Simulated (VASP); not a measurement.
# Zn4Se3S in VASP: a series of runs, part 2 of 3

VASP 6.6.1. Earlier steps stand in the parts before.

## (3) Single point, PBE

This run uses another cell than the first one, of 22.61 Å³/atom.

INCAR

```
PREC     = Accurate       # precision mode
ENCUT    = 520            # plane-wave cutoff, eV
EDIFF    = 1E-6           # SCF threshold, eV
ISMEAR   = 0              # smearing method
SIGMA    = 0.1            # smearing width, eV
LREAL    = F              # projectors in reciprocal space
LASPH    = T              # aspherical terms in the spheres
NELM     = 100            # most SCF steps
ALGO     = Normal         # electronic algorithm
ISIF     = 2              # what is computed and relaxed
LWAVE    = F              # write WAVECAR
LCHARG   = F              # write CHGCAR
GGA      = PE             # functional
NBANDS   = 46             # bands
```

KPOINTS

```
regular mesh
0
Gamma
  4 4 4
```

POSCAR

```
Zn4Se3S
1.0
   -2.8282438819      2.8282438819      5.6538006598
    2.8282438819     -2.8282438819      5.6538006598
    2.8282438819      2.8282438819     -5.6538006598
Zn Se S
4 3 1
Direct
    0.8643467899      0.3794538092      0.0000000000
    0.3794538092      0.8643467899      0.0000000000
    0.1356532101      0.1356532101      0.5151070193
    0.6205461908      0.6205461908      0.4848929807
    0.7500000000      0.2500000000      0.5000000000
    0.2500000000      0.7500000000      0.5000000000
    0.0000000000      0.0000000000      0.0000000000
    0.5000000000      0.5000000000      0.0000000000
```

Potentials or basis: VASP PAW PBE potentials, release 64 (Zn, Se, S).

Started as:

```sh
$ cat potpaw_PBE.64/Zn/POTCAR potpaw_PBE.64/Se/POTCAR potpaw_PBE.64/S/POTCAR > POTCAR
$ mpirun -np 1 vasp_std > vasp.out
```

OUTCAR:

```text
PREC = Accurate
   ENCUT = 520
   EDIFF = 1E-6
   ISMEAR = 0
   LREAL = F
   LASPH = T
   NELM = 100
   ISIF = 2
   GGA = PE

 ion  position               nearest neighbor table
   1  0.864  0.379  0.000-   8 2.38   5 2.47   6 2.47   7 2.48
   2  0.379  0.864  0.000-   8 2.38   6 2.47   5 2.47   7 2.48
   3  0.136  0.136  0.515-   8 2.38   6 2.47   5 2.47   7 2.48
   4  0.621  0.621  0.485-   8 2.38   6 2.47   5 2.47   7 2.48
   5  0.750  0.250  0.500-   4 2.47   1 2.47   2 2.47   3 2.47
   6  0.250  0.750  0.500-   4 2.47   2 2.47   1 2.47   3 2.47
   7  0.000  0.000  0.000-   3 2.48   4 2.48   2 2.48   1 2.48
   8  0.500  0.500  0.000-   1 2.38   2 2.38   3 2.38   4 2.38

  LATTYP: Found a body centered tetragonal cell.
 ALAT       =     5.6564877638
 C/A-ratio  =     1.9990499037

  Lattice vectors:

 A1 = (  -2.8282438819,   2.8282438819,   5.6538006598)
 A2 = (   2.8282438819,  -2.8282438819,   5.6538006598)
 A3 = (   2.8282438819,   2.8282438819,  -5.6538006598)

Analysis of symmetry for initial positions (statically):
=====================================================================
 Subroutine PRICEL returns:
 Original cell was already a primitive cell.

 Routine SETGRP: Setting up the symmetry group for a
 body centered tetragonal supercell.

 Subroutine GETGRP returns: Found  8 space group operations
 (whereof  8 operations were pure point group operations)
 out of a pool of 16 trial point group operations.

The static configuration has the point symmetry D_2d.

Analysis of symmetry for dynamics (positions and initial velocities):
=====================================================================
 Subroutine PRICEL returns:
 Original cell was already a primitive cell.

 Routine SETGRP: Setting up the symmetry group for a
 body centered tetragonal supercell.

 Subroutine GETGRP returns: Found  8 space group operations
 (whereof  8 operations were pure point group operations)
 out of a pool of 16 trial point group operations.

The dynamic configuration has the point symmetry D_2d.

 Subroutine INISYM returns: Found  8 space group operations
 (whereof  8 operations are pure point group operations),
 and found     1 'primitive' translations

----------------------------------------------------------------------------------------

                                     Primitive cell

  volume of cell :     180.8982

  direct lattice vectors                    reciprocal lattice vectors
    -2.828243882  2.828243882  5.653800660     0.000000000  0.176788149  0.088436086
     2.828243882 -2.828243882  5.653800660     0.176788149  0.000000000  0.088436086
     2.828243882  2.828243882 -5.653800660     0.176788149  0.176788149  0.000000000

  length of vectors
     6.925560541  6.925560541  6.925560541     0.197673951  0.197673951  0.250016198

  position of ions in fractional coordinates (direct lattice)
     0.864346790  0.379453809  0.000000000
     0.379453809  0.864346790  0.000000000
     0.135653210  0.135653210  0.515107019
     0.620546191  0.620546191  0.484892981
     0.750000000  0.250000000  0.500000000
     0.250000000  0.750000000  0.500000000
     0.000000000  0.000000000  0.000000000
     0.500000000  0.500000000  0.000000000

[... 47 lines left out ...]
 -0.250000  0.250000  0.250000      4.000000
  0.500000  0.500000  0.250000      4.000000
 -0.250000  0.500000  0.250000      8.000000
 -0.250000 -0.250000  0.250000      2.000000
  0.500000  0.500000  0.500000      1.000000
   k-points           NKPTS =     13   k-points in BZ     NKDIM =     13   number of bands    NBANDS=     46
   number of dos      NEDOS =    301   number of ions     NIONS =      8
   total plane-waves  NPLWV = 157464
   dimension x,y,z NGX =    54 NGY =   54 NGZ =   54
   dimension x,y,z NGXF=   108 NGYF=  108 NGZF=  108
   ions per type =               4   3   1
   NGX,Y,Z   is equivalent  to a cutoff of  12.96, 12.96, 12.96 a.u.
   NGXF,Y,Z  is equivalent  to a cutoff of  25.93, 25.93, 25.93 a.u.
 SYSTEM =  unknown system
   PREC   = accura    normal or accurate (medium, high low for compatibility)
   ISTART =      0    job   : 0-new  1-cont  2-samecut
   ICHARG =      2    charge: 1-file 2-atom 10-const
   ISPIN  =      1    spin polarized calculation?
   LNONCOLLINEAR =      F non collinear calculations
   LSORBIT =      F    spin-orbit coupling
   LASPH  =      T    aspherical Exc in radial PAW
   ENCUT  =  520.0 eV  38.22 Ry    6.18 a.u.  12.88 12.88 12.88*2*pi/ulx,y,z
   NELM   =    100;   NELMIN=  2; NELMDL= -5     # of ELM steps
   EDIFF  = 0.1E-05   stopping-criterion for ELM
   LREAL  =      F    real-space projection
   EDIFFG = 0.1E-04   stopping-criterion for IOM
   NSW    =      0    number of steps for IOM
   IBRION =     -1    ionic relax: 0-MD 1-quasi-New 2-CG
   NFREE  =      0    steps in history (QN), initial steepest desc. (CG)
   ISIF   =      2    stress and relaxation
   ISYM   =      2    0-nonsym 1-usesym 2-fastsym
   POTIM  = 0.5000    time-step for ionic-motion
   TEBEG  =    0.0;   TEEND  =   0.0 temperature during run
   PSTRESS=    0.0 pullay stress
   NELECT =      72.0000    total number of electrons
   NUPDOWN=      -1.0000    fix difference up-down
   EMIN   =  10.00;   EMAX   =-10.00  energy-range for DOS
   EFERMI =   0.00;   METHOD = LEGACY
   ISMEAR =     0;   SIGMA  =   0.10  broadening in eV -4-tet -1-fermi 0-gaus
   EFERMI_NEDOS =   21; number of points for ismear=-14 and -15
   IALGO  =     38    algorithm
   IMIX   =      4    mixing-type and parameters
     AMIX     =   0.40;   BMIX     =  1.00
     AMIX_MAG =   1.60;   BMIX_MAG =  1.00
  volume/ion in A,a.u.               =      22.61       152.60
  Fermi-wavevector in a.u.,A,eV,Ry     =   1.204225  2.275655 19.730592  1.450158
  Thomas-Fermi vector in A             =   2.339956
   LORBIT       =      0    0 simple, 1 ext, 2 COOP (PROOUT), +10 PAW based schemes
   GGA     = PE    functional components
   LHFCALC =     F    Hartree Fock is set to
   AEXX    =    0.0000 exact exchange contribution
   IVDW    =     0    specifies the selected vdW correction
   LEPSILON=     F    determine dielectric tensor
   LRPA    =     F    only Hartree local field effects (RPA)
 non-spin polarized calculation
 Gauss-broadening in eV      SIGMA  =   0.10
  energy-cutoff  :      520.00
  volume of cell :      180.90
 maximum number of plane-waves:      4954
 NGX is ok and might be reduce to    54

 number of electron      72.0000001 magnetization

 Free energy of the ion-electron system (eV)
  ---------------------------------------------------
  ext. energy  EPLUGINS =         0.00000000
  ---------------------------------------------------
  free energy    TOTEN  =       -24.90490664 eV

  energy without entropy =      -24.90490664  energy(sigma->0) =      -24.90490664

 E-fermi :   1.9564     XC(G=0):  -9.2678

 val. band max:        1.4902585398   @ k =   0.0000   0.0000   0.0000
 cond. band min:       2.8402822613   @ k =   0.0000   0.0000   0.0000
 fundamental gap:      1.3500237215
 Fermi energy:         1.9563649799

 k-point     1 :       0.0000    0.0000    0.0000
  band No.  band energies     occupation
      1     -11.5626      2.00000
      2     -10.5594      2.00000
      3     -10.5105      2.00000
      4     -10.5009      2.00000
      5      -4.9250      2.00000
      6      -4.9208      2.00000
[... 626 lines left out ...]
     45       9.5044      0.00000
     46       9.5809      0.00000

------------------------ aborting loop because EDIFF is reached ----------------------------------------

  FORCE on cell =-STRESS in cart. coord.  units (eV):
  Direction    XX          YY          ZZ          XY          YZ          ZX
  --------------------------------------------------------------------------------------
  -------------------------------------------------------------------------------------
  Total        0.3562805      0.3562805      0.3486738      0.0000000      0.0000000     -0.0000000
  in kB        3.1555022      3.1555022      3.0881308      0.0000000      0.0000000     -0.0000000
  external PRESSURE =       3.1330450 kB  Pullay stress =       0.0000000 kB

 VOLUME and BASIS-vectors are now :
 -----------------------------------------------------------------------------
  energy-cutoff  :      520.00
  volume of cell :      180.90
      direct lattice vectors                 reciprocal lattice vectors
    -2.828243882  2.828243882  5.653800660     0.000000000  0.176788149  0.088436086
     2.828243882 -2.828243882  5.653800660     0.176788149  0.000000000  0.088436086
     2.828243882  2.828243882 -5.653800660     0.176788149  0.176788149  0.000000000

 POSITION                                       TOTAL-FORCE (eV/Angst)
 -----------------------------------------------------------------------------------
     -1.37140      1.37140      7.03220         0.038862     -0.038862     -0.020516
      1.37140     -1.37140      7.03220        -0.038862      0.038862     -0.020516
      1.45685      1.45685     -1.37840         0.038862      0.038862      0.020516
      1.37140      1.37140      4.27540        -0.038862     -0.038862      0.020516
      0.00000      2.82824      2.82690        -0.000000      0.000000      0.000000
      2.82824      0.00000      2.82690         0.000000     -0.000000      0.000000
      0.00000      0.00000      0.00000         0.000000      0.000000      0.000000
      0.00000      0.00000      5.65380        -0.000000      0.000000      0.000000
 -----------------------------------------------------------------------------------
    total drift:                               -0.000004     -0.000004     -0.000011

  FREE ENERGIE OF THE ION-ELECTRON SYSTEM (eV)
  ---------------------------------------------------
  free  energy   TOTEN  =       -24.9049066415 eV

  energy  without entropy=      -24.9049066415  energy(sigma->0) =      -24.90490664
```

Run time: 1.8 min. Hardware: 1 thread of Intel Xeon 6975P-C (Granite Rapids), shared host; peak memory 0.45 GiB.

What came out:

```yaml
Free_energy: -24.9049 eV
Pressure: 0.3 GPa
Largest_force: 0.059 eV/Å
Band_gap_on_the_k_mesh: 1.35 eV
```

Forces on the atoms (eV/Å):
```
Zn   0.039 -0.039 -0.021
Zn  -0.039  0.039 -0.021
Zn   0.039  0.039  0.021
Zn  -0.039 -0.039  0.021
Se   0.000  0.000  0.000
Se   0.000  0.000  0.000
Se   0.000  0.000  0.000
S    0.000  0.000  0.000
```

(Part 2 of 3 ends here.)
